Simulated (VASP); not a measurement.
# TePt in VASP: a series of runs

Runs on TePt. Level: PBEsol. Tasks: single point.

Program: VASP 6.6.1. These are calculated values, not measurements. Logs are shortened: lines on timing, memory, paths and dates and some standing lists are left out, and cuts for length are marked.

## 1. The cell of the first run

Symmetry: C2/c, No. 15, monoclinic system. Conventional cell: a = 4.223 Å, b = 7.315 Å, c = 5.542 Å, α = 90.00°, β = 90.57°, γ = 90.00°. Within 3.7 Å of Te (site symmetry 2) lie 6 Pt at 2.79 to 2.81 Å and 4 Te at 3.68 to 3.69 Å. Within 3.7 Å of Pt (site symmetry -1) lie 2 Pt at 2.77 Å and 6 Te at 2.79 to 2.81 Å.

## 2. Single point, PBEsol (shear of c along a, cell held: +1.0 %, then relaxed in part)

Input file INCAR:

```
SYSTEM = TePt
ALGO = Normal
EDIFF = 1E-7
ENCUT = 520
GGA = PS
ISIF = 2
ISMEAR = 0
LASPH = .TRUE.
LCHARG = .FALSE.
LREAL = .FALSE.
LWAVE = .FALSE.
NBANDS = 24
NELM = 100
PREC = Accurate
SIGMA = 0.1
```

Input file KPOINTS:

```
k-points
0
G
  12 12 10
  0 0 0
```

Input file POSCAR:

```
TePt
1.0
    4.2231471745      0.0000000000      0.0000000000
   -2.1115735872      3.6573527370      0.0000000000
    0.0554164926      0.0000000000      5.5416492602
Te Pt
2 2
Direct
    0.3333333333      0.6666666667      0.2500000000
    0.6666666666      0.3333333333      0.7500000000
    0.0000000000      0.0000000000      0.0000000000
    0.0000000000      0.0000000000      0.5000000000
```

Potentials or basis: VASP PAW PBE potentials, release 64 (Te, Pt).

Command:

```sh
> cat potpaw_PBE.64/Te/POTCAR potpaw_PBE.64/Pt/POTCAR > POTCAR
> mpirun -np 1 vasp_std > vasp.out
```

OUTCAR:

```text
SYSTEM = TePt
   EDIFF = 1E-7
   ENCUT = 520
   GGA = PS
   ISIF = 2
   ISMEAR = 0
   LASPH = .TRUE.
   LREAL = .FALSE.
   NELM = 100
   PREC = Accurate

 ion  position               nearest neighbor table
   1  0.333  0.667  0.250-   4 2.79   3 2.79   3 2.80   4 2.80   3 2.81   4 2.81   2 3.68   2 3.68

   2  0.667  0.333  0.750-   3 2.79   4 2.79   4 2.80   3 2.80   4 2.81   3 2.81   1 3.68   1 3.68

   3  0.000  0.000  0.000-   4 2.77   4 2.77   2 2.79   1 2.79   1 2.80   2 2.80   1 2.81   2 2.81

   4  0.000  0.000  0.500-   3 2.77   3 2.77   1 2.79   2 2.79   2 2.80   1 2.80   2 2.81   1 2.81

  LATTYP: Found a base centered monoclinic cell.
 ALAT       =     4.2231471745
 B/A-ratio  =     1.7320508076
 C/A-ratio  =     1.3122740238
 COS(beta)  =    -0.0099995000

  Lattice vectors:

 A1 = (  -2.1115735872,   3.6573527370,   0.0000000000)
 A2 = (  -2.1115735873,  -3.6573527370,   0.0000000000)
 A3 = (   0.0554164926,   0.0000000000,   5.5416492602)

Analysis of symmetry for initial positions (statically):
=====================================================================
 Subroutine PRICEL returns:
 Original cell was already a primitive cell.

 Routine SETGRP: Setting up the symmetry group for a
 base centered monoclinic supercell.

 Subroutine GETGRP returns: Found  4 space group operations
 (whereof  2 operations were pure point group operations)
 out of a pool of  4 trial point group operations.

The static configuration has the point symmetry S_2 .
 The point group associated with its full space group is C_2h.

Analysis of symmetry for dynamics (positions and initial velocities):
=====================================================================
 Subroutine PRICEL returns:
 Original cell was already a primitive cell.

 Routine SETGRP: Setting up the symmetry group for a
 base centered monoclinic supercell.

 Subroutine GETGRP returns: Found  4 space group operations
 (whereof  2 operations were pure point group operations)
 out of a pool of  4 trial point group operations.

The dynamic configuration has the point symmetry S_2 .
 The point group associated with its full space group is C_2h.

 Subroutine INISYM returns: Found  4 space group operations
 (whereof  2 operations are pure point group operations),
 and found     1 'primitive' translations

----------------------------------------------------------------------------------------

                                     Primitive cell

  volume of cell :      85.5938

  direct lattice vectors                    reciprocal lattice vectors
     4.223147175  0.000000000  0.000000000     0.236790232  0.136710904 -0.002367902
    -2.111573587  3.657352737  0.000000000     0.000000000  0.273421809  0.000000000
     0.055416493  0.000000000  5.541649260     0.000000000  0.000000000  0.180451695

  length of vectors
     4.223147175  4.223147174  5.541926336     0.273432062  0.273421809  0.180451695

  position of ions in fractional coordinates (direct lattice)
     0.333333333  0.666666667  0.250000000
     0.666666667  0.333333333  0.750000000
     0.000000000  0.000000000  0.000000000
     0.000000000  0.000000000  0.500000000

  ion indices of the primitive-cell ions
   primitive index   ion index
                 1           1
                 2           2
                 3           3
                 4           4

----------------------------------------------------------------------------------------

 KPOINTS: k-points

Automatic generation of k-mesh.
 Grid dimensions read from file:
 generate k-points for:   12   12   10

 Generating k-lattice:

  Cartesian coordinates                     Fractional coordinates (reciprocal lattice)
     0.019732519  0.011392575 -0.000197325     0.083333333 -0.000000000  0.000000000
     0.000000000  0.022785151  0.000000000     0.000000000  0.083333333  0.000000000
     0.000000000  0.000000000  0.018045169     0.000000000  0.000000000  0.100000000

  Length of vectors
     0.022786005  0.022785151  0.018045169

  Shift w.r.t. Gamma in fractional coordinates (k-lattice)
     0.000000000  0.000000000  0.000000000

 Subroutine IBZKPT returns following result:
 ===========================================

 Found    398 irreducible k-points:

 Following reciprocal coordinates:
            Coordinates               Weight
  0.000000  0.000000  0.000000      1.000000
  0.083333  0.000000  0.000000      4.000000
  0.166667 -0.000000  0.000000      4.000000
  0.250000  0.000000  0.000000      4.000000
  0.333333  0.000000 -0.000000      4.000000
  0.416667  0.000000 -0.000000      4.000000
[... 16 lines left out ...]
  0.333333  0.166667 -0.000000      4.000000
  0.416667  0.166667 -0.000000      4.000000
 [... further k-points ...]
   k-points           NKPTS =    398   k-points in BZ     NKDIM =    398   number of bands    NBANDS=     24
   number of dos      NEDOS =    301   number of ions     NIONS =      4
   total plane-waves  NPLWV =  43008
   dimension x,y,z NGX =    32 NGY =   32 NGZ =   42
   dimension x,y,z NGXF=    64 NGYF=   64 NGZF=   84
   ions per type =               2   2
   NGX,Y,Z   is equivalent  to a cutoff of  12.60, 12.60, 12.60 a.u.
   NGXF,Y,Z  is equivalent  to a cutoff of  25.19, 25.19, 25.20 a.u.
 SYSTEM =  TePt
   PREC   = accura    normal or accurate (medium, high low for compatibility)
   ISTART =      0    job   : 0-new  1-cont  2-samecut
   ICHARG =      2    charge: 1-file 2-atom 10-const
   ISPIN  =      1    spin polarized calculation?
   LNONCOLLINEAR =      F non collinear calculations
   LSORBIT =      F    spin-orbit coupling
   LASPH  =      T    aspherical Exc in radial PAW
   ENCUT  =  520.0 eV  38.22 Ry    6.18 a.u.   7.85  7.85 10.30*2*pi/ulx,y,z
   NELM   =    100;   NELMIN=  2; NELMDL= -5     # of ELM steps
   EDIFF  = 0.1E-06   stopping-criterion for ELM
   LREAL  =      F    real-space projection
   EDIFFG = 0.1E-05   stopping-criterion for IOM
   NSW    =      0    number of steps for IOM
   IBRION =     -1    ionic relax: 0-MD 1-quasi-New 2-CG
   NFREE  =      0    steps in history (QN), initial steepest desc. (CG)
   ISIF   =      2    stress and relaxation
   ISYM   =      2    0-nonsym 1-usesym 2-fastsym
   POTIM  = 0.5000    time-step for ionic-motion
   TEBEG  =    0.0;   TEEND  =   0.0 temperature during run
   PSTRESS=    0.0 pullay stress
   NELECT =      32.0000    total number of electrons
   NUPDOWN=      -1.0000    fix difference up-down
   EMIN   =  10.00;   EMAX   =-10.00  energy-range for DOS
   EFERMI =   0.00;   METHOD = LEGACY
   ISMEAR =     0;   SIGMA  =   0.10  broadening in eV -4-tet -1-fermi 0-gaus
   EFERMI_NEDOS =   21; number of points for ismear=-14 and -15
   IALGO  =     38    algorithm
   IMIX   =      4    mixing-type and parameters
     AMIX     =   0.40;   BMIX     =  1.00
     AMIX_MAG =   1.60;   BMIX_MAG =  1.00
  volume/ion in A,a.u.               =      21.40       144.40
  Fermi-wavevector in a.u.,A,eV,Ry     =   1.179354  2.228656 18.924010  1.390875
  Thomas-Fermi vector in A             =   2.315666
   LORBIT       =      0    0 simple, 1 ext, 2 COOP (PROOUT), +10 PAW based schemes
   GGA     = PS    functional components
   LHFCALC =     F    Hartree Fock is set to
   AEXX    =    0.0000 exact exchange contribution
   IVDW    =     0    specifies the selected vdW correction
   LEPSILON=     F    determine dielectric tensor
   LRPA    =     F    only Hartree local field effects (RPA)
 non-spin polarized calculation
 Gauss-broadening in eV      SIGMA  =   0.10
  energy-cutoff  :      520.00
  volume of cell :       85.59
 maximum number of plane-waves:      2332
   NGX = 15   NGY = 15   NGZ = 21

 number of electron      32.0000002 magnetization

 Free energy of the ion-electron system (eV)
  ---------------------------------------------------
  ext. energy  EPLUGINS =         0.00000000
  ---------------------------------------------------
  free energy    TOTEN  =       -21.84762289 eV

  energy without entropy =      -21.83710330  energy(sigma->0) =      -21.84236309

 E-fermi :   9.5062     XC(G=0): -11.3734

 val. band max:        9.4971272290   @ k =  -0.4167   0.1667   0.3000
 cond. band min:       9.5068619109   @ k =  -0.1667   0.0000   0.1000
 fundamental gap:      0.0097346818
 Fermi energy:         9.5062043538

 k-point     1 :       0.0000    0.0000    0.0000
  band No.  band energies     occupation
      1      -4.5862      2.00000
      2      -1.8234      2.00000
      3       2.2469      2.00000
      4       3.3403      2.00000
      5       3.3411      2.00000
      6       3.9296      2.00000
[... 16 lines left out ...]
     23      16.9040      0.00000
     24      16.9247      0.00000

 k-point     2 :       0.0833    0.0000    0.0000
  band No.  band energies     occupation
      1      -4.5174      2.00000
      2      -1.8650      2.00000
      3       2.3401      2.00000
      4       3.3657      2.00000
      5       3.4353      2.00000
      6       3.8891      2.00000
[... 16 lines left out ...]
     23      15.8198      0.00000
     24      16.5378      0.00000

 k-point     3 :       0.1667   -0.0000    0.0000
  band No.  band energies     occupation
      1      -4.3160      2.00000
      2      -1.9776      2.00000
      3       2.6144      2.00000
      4       3.4316      2.00000
      5       3.6764      2.00000
      6       3.7332      2.00000
[... 16 lines left out ...]
     23      15.2455      0.00000
     24      15.7989      0.00000
[... 514 lines left out ...]
 k-point    23 :       0.3333    0.1667   -0.0000
  band No.  band energies     occupation
      1      -3.0703      2.00000
      2      -2.5226      2.00000
      3       1.8690      2.00000
      4       3.4316      2.00000
      5       3.8239      2.00000
      6       4.2959      2.00000
[... 16 lines left out ...]
     23      16.2846      0.00000
     24      17.6754      0.00000

 k-point    24 :       0.4167    0.1667   -0.0000
  band No.  band energies     occupation
      1      -2.7955      2.00000
      2      -2.7055      2.00000
      3       1.6583      2.00000
      4       3.4061      2.00000
      5       3.7952      2.00000
      6       4.4288      2.00000
[... 16 lines left out ...]
     23      16.7494      0.00000
     24      17.4582      0.00000

 [... further k-points ...]
[... 5 lines left out ...]
  --------------------------------------------------------------------------------------
  -------------------------------------------------------------------------------------
  Total       -0.0114518     -0.0221464     -0.1245491     -0.0000000      0.0000000     -0.0848279
  in kB       -0.2143587     -0.4145450     -2.3313583     -0.0000000      0.0000000     -1.5878423
  external PRESSURE =      -0.9867540 kB  Pullay stress =       0.0000000 kB

 VOLUME and BASIS-vectors are now :
 -----------------------------------------------------------------------------
  energy-cutoff  :      520.00
  volume of cell :       85.59
      direct lattice vectors                 reciprocal lattice vectors
     4.223147175  0.000000000  0.000000000     0.236790232  0.136710904 -0.002367902
    -2.111573587  3.657352737  0.000000000     0.000000000  0.273421809  0.000000000
     0.055416493  0.000000000  5.541649260     0.000000000  0.000000000  0.180451695

 POSITION                                       TOTAL-FORCE (eV/Angst)
 -----------------------------------------------------------------------------------
      0.01385      2.43824      1.38541        -0.000000     -0.000922      0.000000
      2.15314      1.21912      4.15624         0.000000      0.000922     -0.000000
      0.00000      0.00000      0.00000        -0.000000      0.000000      0.000000
      0.02771      0.00000      2.77082        -0.000000      0.000000      0.000000
 -----------------------------------------------------------------------------------
    total drift:                               -0.000000      0.000000      0.000000

  FREE ENERGIE OF THE ION-ELECTRON SYSTEM (eV)
  ---------------------------------------------------
  free  energy   TOTEN  =       -21.8476228891 eV

  energy  without entropy=      -21.8371032979  energy(sigma->0) =      -21.84236309
```

It took 26 min on 1 thread of AMD EPYC 7R13, shared host; peak memory 0.74 GiB.

Results:

```
Free energy            : -21.8476 eV
Pressure               : -0.1 GPa
Band gap on the k mesh : zero (band 16 reaches 10.44 eV, above the bottom of band 17 at 9.08 eV)
```

Caveat: the cell differs from its parent crystal (shear of c along a, cell held: +1.0 %, then relaxed in part); the PAW data sets were made with another functional, which shifts forces and pressure a little; spin-orbit coupling is left out, which moves the levels of the heavy elements.

[end of part 1 of 3]
